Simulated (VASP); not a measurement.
AcSb, 2 atoms in the cell. Symmetry: Pm-3m, No. 221, cubic system. Conventional cell: a = 4.032 Å, b = 4.032 Å, c = 4.032 Å, α = 90.00°, β = 90.00°, γ = 90.00°. Within 4.6 Å of Ac (site symmetry m-3m) lie 8 Sb at 3.49 Å and 6 Ac at 4.03 Å. Within 4.6 Å of Sb (site symmetry m-3m) lie 8 Ac at 3.49 Å and 6 Sb at 4.03 Å. 

- Program: VASP 6.6.1
- Task: single point
- Functional: PBEsol
- Potentials or basis: VASP PAW PBE potentials, release 64 (Ac, Sb)
- Cutoff: 500 eV
- k mesh: 8 × 8 × 8
- Occupations: gaussian, width 0.05 eV
- Spin: no spin polarisation
- Dipole correction: no
- Further INCAR settings: ALGO = Normal; EDIFF = 1e-06; NBANDS = 15

Potentials or basis: VASP PAW PBE potentials, release 64 (Ac, Sb).

The run is started by

```bash
$ cat potpaw_PBE.64/Ac/POTCAR potpaw_PBE.64/Sb/POTCAR > POTCAR
$ mpirun -np 1 vasp_std > vasp.out
```

Hardware: 1 thread of Intel(R) Xeon(R) Platinum 8559C (Emerald Rapids), with other jobs on the host.

Q: Estimate the wall time of this run.

A: It took 14 s on 1 thread of Intel(R) Xeon(R) Platinum 8559C (Emerald Rapids), on a shared host, peak memory 0.2 GiB. Counts: scf iterations 11, k points 35.
